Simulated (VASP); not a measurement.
# Si2W (MoSi2 type) (I4/mmm) in VASP: notebook, part 2 of 2

VASP 6.6.1. Earlier steps stand in the parts before.

### Step 5. Relaxation of shape and atoms at fixed volume, PBE

This run uses another cell than the first one, of 9.84 Å³/atom.

Input file INCAR:

```
ALGO = Normal ; EDIFF = 1E-7
EDIFFG = -0.005 ; ENCUT = 600
GGA = PE ; IBRION = 2
ISIF = 4 ; ISMEAR = -1
LASPH = T ; LCHARG = F
LREAL = F ; LWAVE = F
NELM = 80 ; NSW = 50
PREC = Accurate ; SIGMA = 0.1
```

Input file KPOINTS:

```
k-points
0
Gamma
  14 14 14
```

Input file POSCAR:

```
Si2W
1.0
   -1.4468980467      1.4468980467      3.5267832181
    1.4468980467     -1.4468980467      3.5267832181
    1.4468980467      1.4468980467     -3.5267832181
W Si
1 2
Direct
    0.0000000000      0.0000000000      0.0000000000
    0.3345059879      0.3345059879      0.0000000000
   -0.3345059879     -0.3345059879      0.0000000000
```

Potentials or basis: VASP PAW PBE potentials, release 64 (W_sv, Si).

Launch:

```sh
$ cat potpaw_PBE.64/W_sv/POTCAR potpaw_PBE.64/Si/POTCAR > POTCAR
$ mpirun -np 1 vasp_std > vasp.out
```

OUTCAR:

```text
EDIFF = 1E-7
   EDIFFG = -0.005
   ENCUT = 600
   GGA = PE
   IBRION = 2
   ISIF = 4
   ISMEAR = -1
   LASPH = T
   LREAL = F
   NELM = 80
   NSW = 50
   PREC = Accurate

 ion  position               nearest neighbor table
   1  0.000  0.000  0.000-   3 2.36   3 2.36   3 2.36   2 2.36   3 2.36   2 2.36   2 2.36   2 2.36
                             2 2.36   3 2.36
   2  0.335  0.335  0.000-   3 2.33   1 2.36   1 2.36   1 2.36   1 2.36   1 2.36   3 2.37   3 2.37
                             3 2.37   3 2.37
   3  0.665  0.665  0.000-   2 2.33   1 2.36   1 2.36   1 2.36   1 2.36   1 2.36   2 2.37   2 2.37
                             2 2.37   2 2.37

  LATTYP: Found a body centered tetragonal cell.
 ALAT       =     2.8937960934
 C/A-ratio  =     2.4374787333

  Lattice vectors:

 A1 = (  -1.4468980467,   1.4468980467,   3.5267832181)
 A2 = (   1.4468980467,  -1.4468980467,   3.5267832181)
 A3 = (   1.4468980467,   1.4468980467,  -3.5267832181)

Analysis of symmetry for initial positions (statically):
=====================================================================
 Subroutine PRICEL returns:
 Original cell was already a primitive cell.

 Routine SETGRP: Setting up the symmetry group for a
 body centered tetragonal supercell.

 Subroutine GETGRP returns: Found 16 space group operations
 (whereof 16 operations were pure point group operations)
 out of a pool of 16 trial point group operations.

The static configuration has the point symmetry D_4h.

Analysis of symmetry for dynamics (positions and initial velocities):
=====================================================================
 Subroutine PRICEL returns:
 Original cell was already a primitive cell.

 Routine SETGRP: Setting up the symmetry group for a
 body centered tetragonal supercell.

 Subroutine GETGRP returns: Found 16 space group operations
 (whereof 16 operations were pure point group operations)
 out of a pool of 16 trial point group operations.

The dynamic configuration has the point symmetry D_4h.

 Subroutine INISYM returns: Found 16 space group operations
 (whereof 16 operations are pure point group operations),
 and found     1 'primitive' translations

----------------------------------------------------------------------------------------

                                     Primitive cell

  volume of cell :      29.5335

  direct lattice vectors                    reciprocal lattice vectors
    -1.446898047  1.446898047  3.526783218     0.000000000  0.345566850  0.141772252
     1.446898047 -1.446898047  3.526783218     0.345566850  0.000000000  0.141772252
     1.446898047  1.446898047 -3.526783218     0.345566850  0.345566850  0.000000000

  length of vectors
     4.077404540  4.077404540  4.077404540     0.373518164  0.373518164  0.488705326

  position of ions in fractional coordinates (direct lattice)
     0.000000000  0.000000000  0.000000000
     0.334505988  0.334505988  0.000000000
     0.665494012  0.665494012  0.000000000

  ion indices of the primitive-cell ions
   primitive index   ion index
                 1           1
                 2           2
                 3           3

----------------------------------------------------------------------------------------

 KPOINTS: k-points

Automatic generation of k-mesh.
 Grid dimensions read from file:
 generate k-points for:   14   14   14
[... 60 lines left out ...]
   LSORBIT =      F    spin-orbit coupling
   LASPH  =      T    aspherical Exc in radial PAW
   ENCUT  =  600.0 eV  44.10 Ry    6.64 a.u.   8.14  8.14  8.14*2*pi/ulx,y,z
   NELM   =     80;   NELMIN=  2; NELMDL= -5     # of ELM steps
   EDIFF  = 0.1E-06   stopping-criterion for ELM
   LREAL  =      F    real-space projection
   EDIFFG = -.5E-02   stopping-criterion for IOM
   NSW    =     50    number of steps for IOM
   IBRION =      2    ionic relax: 0-MD 1-quasi-New 2-CG
   NFREE  =      1    steps in history (QN), initial steepest desc. (CG)
   ISIF   =      4    stress and relaxation
   ISYM   =      2    0-nonsym 1-usesym 2-fastsym
   POTIM  = 0.5000    time-step for ionic-motion
   TEBEG  =    0.0;   TEEND  =   0.0 temperature during run
   PSTRESS=    0.0 pullay stress
   NELECT =      22.0000    total number of electrons
   NUPDOWN=      -1.0000    fix difference up-down
   EMIN   =  10.00;   EMAX   =-10.00  energy-range for DOS
   EFERMI =   0.00;   METHOD = LEGACY
   ISMEAR =    -1;   SIGMA  =   0.10  broadening in eV -4-tet -1-fermi 0-gaus
   EFERMI_NEDOS =   21; number of points for ismear=-14 and -15
   IALGO  =     38    algorithm
   IMIX   =      4    mixing-type and parameters
     AMIX     =   0.40;   BMIX     =  1.00
     AMIX_MAG =   1.60;   BMIX_MAG =  1.00
  volume/ion in A,a.u.               =       9.84        66.43
  Fermi-wavevector in a.u.,A,eV,Ry     =   1.484035  2.804420 29.964931  2.202360
  Thomas-Fermi vector in A             =   2.597622
   LORBIT       =      0    0 simple, 1 ext, 2 COOP (PROOUT), +10 PAW based schemes
   GGA     = PE    functional components
   LHFCALC =     F    Hartree Fock is set to
   AEXX    =    0.0000 exact exchange contribution
   IVDW    =     0    specifies the selected vdW correction
   LEPSILON=     F    determine dielectric tensor
   LRPA    =     F    only Hartree local field effects (RPA)
 conjugate gradient relaxation of ions
 non-spin polarized calculation
  energy-cutoff  :      600.00
  volume of cell :       29.53
 maximum number of plane-waves:      1008
 NGX is ok and might be reduce to    36

--------------------------------------- Ionic step        1  -------------------------------------------

 number of electron      22.0000000 magnetization

 Free energy of the ion-electron system (eV)
  ---------------------------------------------------
  ext. energy  EPLUGINS =         0.00000000
  ---------------------------------------------------
  free energy    TOTEN  =       -20.85513124 eV

  energy without entropy =      -20.84901543  energy(sigma->0) =      -20.85207333

------------------------ aborting loop because EDIFF is reached ----------------------------------------

  FORCE on cell =-STRESS in cart. coord.  units (eV):
  Direction    XX          YY          ZZ          XY          YZ          ZX
  --------------------------------------------------------------------------------------
  -------------------------------------------------------------------------------------
  Total       25.7901203     25.7901203     29.6116514      0.0000000      0.0000000      0.0000000
  in kB     1399.1018584   1399.1018584   1606.4181162      0.0000000      0.0000000      0.0000000
  external PRESSURE =    1468.2072777 kB  Pullay stress =       0.0000000 kB
[... 209 lines left out ...]
--------------------------------------- Ionic step        7  -------------------------------------------

 number of electron      22.0000000 magnetization

 Free energy of the ion-electron system (eV)
  ---------------------------------------------------
  ext. energy  EPLUGINS =         0.00000000
  ---------------------------------------------------
  free energy    TOTEN  =       -20.92605901 eV

  energy without entropy =      -20.91910606  energy(sigma->0) =      -20.92258253

 E-fermi :  17.1210     XC(G=0): -14.1062

 val. band max:       17.1190628267   @ k =  -0.3571   0.4286   0.3571
 cond. band min:      17.1213497462   @ k =  -0.3571   0.5000   0.3571
 fundamental gap:      0.0022869194
 Fermi energy:        17.1210473324

 k-point     1 :       0.0000    0.0000    0.0000
  band No.  band energies     occupation
      1     -56.1501      2.00000
      2     -20.9082      2.00000
      3     -20.5036      2.00000
      4     -20.5036      2.00000
      5       0.1076      2.00000
      6       7.9633      2.00000
      7      11.9396      2.00000
      8      13.3220      2.00000
      9      13.3220      2.00000
     10      13.3907      2.00000
     11      18.3088      0.00001
     12      18.4553      0.00000
     13      21.7906      0.00000
     14      21.7906      0.00000
[... 401 lines left out ...]
      2     -20.9675      2.00000
      3     -20.8601      2.00000
      4     -20.6030      2.00000
      5       2.7346      2.00000
      6       7.9335      2.00000
      7       9.8221      2.00000
      8      12.0385      2.00000
      9      13.3282      2.00000
     10      13.6812      2.00000
     11      14.5392      2.00000
     12      19.8857      0.00000
     13      20.8922      0.00000
     14      22.2601      0.00000
     15      23.3100      0.00000

 [... further k-points ...]

------------------------ aborting loop because EDIFF is reached ----------------------------------------

  FORCE on cell =-STRESS in cart. coord.  units (eV):
  Direction    XX          YY          ZZ          XY          YZ          ZX
  --------------------------------------------------------------------------------------
  -------------------------------------------------------------------------------------
  Total       26.5717691     26.5717691     26.5564030      0.0000000     -0.0000000      0.0000000
  in kB     1441.5059366   1441.5059366   1440.6723328      0.0000000     -0.0000000      0.0000000
  external PRESSURE =    1441.2280687 kB  Pullay stress =       0.0000000 kB
[... 18 lines left out ...]
  FREE ENERGIE OF THE ION-ELECTRON SYSTEM (eV)
  ---------------------------------------------------
  free  energy   TOTEN  =       -20.9260590073 eV

  energy  without entropy=      -20.9191060571  energy(sigma->0) =      -20.92258253

 reached required accuracy - stopping structural energy minimisation
```

Run time: 15 min. Hardware: 1 thread of Intel Xeon Platinum 8488C (Sapphire Rapids), shared host; peak memory 0.31 GiB.

What came out:

* Free energy: -20.9261 eV
* Energy gained by relaxing: 23.6 meV/atom
* Ionic steps: 7
* Pressure after relaxing: 144.1 GPa
* Largest force after relaxing: 0.004 eV/Å
* Band gap on the k mesh: zero (bands 11 and 12 overlap by 2.08 eV)

Forces in eV/Å, atoms in the order of the input:
```
W    0.000  0.000  0.000
Si   0.000  0.000  0.004
Si   0.000  0.000 -0.004
```

Step by step:
```tsv
step	energy change (eV)	largest force (eV/Å)	pressure (GPa)	volume (Å³)
1	0.0000	1.1782	146.82	29.53
2	-0.0048	0.8124	142.13	29.53
3	-0.0707	0.0731	144.08	29.53
4	-0.0707	0.0921	144.13	29.53
5	-0.0704	0.1104	144.18	29.53
6	-0.0709	0.0084	144.16	29.53
7	-0.0709	0.0042	144.12	29.53
```

Final structure:
```
W Si
1.0
    -1.43306    1.43306    3.59524
     1.43306   -1.43306    3.59524
     1.43306    1.43306   -3.59524
W Si
1 2
Direct
  0.00000 0.00000 0.00000
  0.33014 0.33014 0.00000
  0.66986 0.66986 0.00000
```

Caveat: spin-orbit coupling is left out, which moves the levels of the heavy elements.

### Step 6. Relaxation of shape and atoms at fixed volume, PBE

This run uses another cell than the first one, of 10.94 Å³/atom.

Input file INCAR:

```
SYSTEM = Si2W
PREC     = Accurate       ! precision mode
ENCUT    = 600            ! plane-wave cutoff, eV
EDIFF    = 1E-7           ! SCF threshold, eV
ISMEAR   = -1             ! smearing method
SIGMA    = 0.1            ! smearing width, eV
LREAL    = .FALSE.        ! projectors in reciprocal space
LASPH    = .TRUE.         ! aspherical terms in the spheres
NELM     = 100            ! most SCF steps
ALGO     = Normal         ! electronic algorithm
ISIF     = 4              ! what is computed and relaxed
LWAVE    = .FALSE.        ! write WAVECAR
LCHARG   = .FALSE.        ! write CHGCAR
GGA      = PE             ! functional
IBRION   = 2              ! ionic algorithm
NSW      = 50             ! ionic steps
EDIFFG   = -0.005         ! ionic threshold
```

Input file KPOINTS:

```
regular mesh
0
G
  14 14 14
  0 0 0
```

Input file POSCAR:

```
Si2W
1.0
   -1.4986162145      1.4986162145      3.6528451522
    1.4986162145     -1.4986162145      3.6528451522
    1.4986162145      1.4986162145     -3.6528451522
W Si
1 2
Direct
    0.0000000000      0.0000000000      0.0000000000
    0.3345059879      0.3345059879      0.0000000000
   -0.3345059879     -0.3345059879      0.0000000000
```

Potentials or basis: VASP PAW PBE potentials, release 64 (W_sv, Si).

Launch:

```sh
$ cat potpaw_PBE.64/W_sv/POTCAR potpaw_PBE.64/Si/POTCAR > POTCAR
$ mpirun -np 1 vasp_std > vasp.out
```

It took 14 min on 1 thread of Intel Xeon Platinum 8488C (Sapphire Rapids), shared host; peak memory 0.32 GiB.

Results (log left out):

| Property | Result |
| --- | --- |
| Free energy | -23.1577 eV |
| Energy gained by relaxing | 9.9 meV/atom |
| Ionic steps | 7 |
| Pressure after relaxing | 78.7 GPa |
| Largest force after relaxing | 0.004 eV/Å |
| Band gap on the k mesh | zero (bands 11 and 12 overlap by 1.86 eV) |

Forces in eV/Å, atoms in the order of the input:
```
W    0.000  0.000  0.000
Si   0.000  0.000  0.004
Si   0.000  0.000 -0.004
```

Stress tensor (GPa, compression positive):
```
78.74  0.00  0.00
 0.00 78.74  0.00
 0.00  0.00 78.66
```

The path:
```
step  energy change (eV)  largest force (eV/Å)  pressure (GPa)  volume (Å³)
   1              0.0000                0.7269           80.15        32.81
   2             -0.0127                0.3026           77.83        32.81
   3             -0.0292                0.1091           78.71        32.81
   4             -0.0292                0.1202           78.74        32.81
   5             -0.0293                0.0962           78.75        32.81
   6             -0.0298                0.0095           78.74        32.81
   7             -0.0298                0.0038           78.71        32.81
```

Final structure:
```yaml
crystal:
  lattice:
    - [-1.48947, 1.48947, 3.69782]
    - [1.48947, -1.48947, 3.69782]
    - [1.48947, 1.48947, -3.69782]
  atoms:
    - { symbol: W, position: [0.00000, 0.00000, 0.00000] }
    - { symbol: Si, position: [0.33135, 0.33135, 0.00000] }
    - { symbol: Si, position: [0.66865, 0.66865, 0.00000] }
```

Levels at points of the mesh, in eV from the Fermi level:
```csv
k point,band 8,band 9,band 10,band 11,band 12,band 13,band 14,band 15
"(0.00, 0.00, 0.00)",-3.76,-3.49,-3.49,0.97,1.91,4.06,4.06,4.23
"(0.50, 0.00, 0.00)",-5.45,-3.72,-3.29,-0.74,3.13,3.83,4.19,5.77
"(0.50, 0.50, 0.00)",-5.99,-5.53,-4.37,-1.54,3.37,4.18,4.28,4.35
"(0.50, 0.50, 0.50)",-3.46,-0.77,-0.77,-0.70,-0.70,1.23,4.98,5.95
```

Caveat: spin-orbit coupling is left out, which moves the levels of the heavy elements.

### Step 7. Overview

| task | cell | gap on the mesh (eV) | pressure (GPa) |
| --- | --- | --- | --- |
| relaxation of shape and atoms at fixed volume | relaxed from a = 4.359 Å, angles 138.4, 138.4, 60.2°, 3 atoms, atomic positions A | none | 36.9 |
| relaxation of cell and atoms | relaxed from a = 4.411 Å, angles 138.6, 138.6, 60.0°, 3 atoms, atomic positions B | none | 0.0 |
| relaxation of shape and atoms at fixed volume | relaxed from a = 3.879 Å, angles 138.4, 138.4, 60.2°, 3 atoms, atomic positions A | none | 283.9 |
| relaxation of shape and atoms at fixed volume | relaxed from a = 4.077 Å, angles 138.4, 138.4, 60.2°, 3 atoms, atomic positions A | none | 144.1 |
| relaxation of shape and atoms at fixed volume | relaxed from a = 4.223 Å, angles 138.4, 138.4, 60.2°, 3 atoms, atomic positions A | none | 78.7 |

Alike in all rows: level PBE; potentials or basis VASP PAW PBE potentials, release 64 (W_sv, Si); no spin polarisation; k mesh 14 × 14 × 14; cutoff (eV) 600; smearing fermi-dirac 0.1 eV.

Caveats: spin-orbit coupling is left out, which moves the levels of the heavy elements.

Absolute energies hang on the potentials; compare differences alone.

The gap in the log of VASP goes by the Fermi energy; the results here count the filled bands.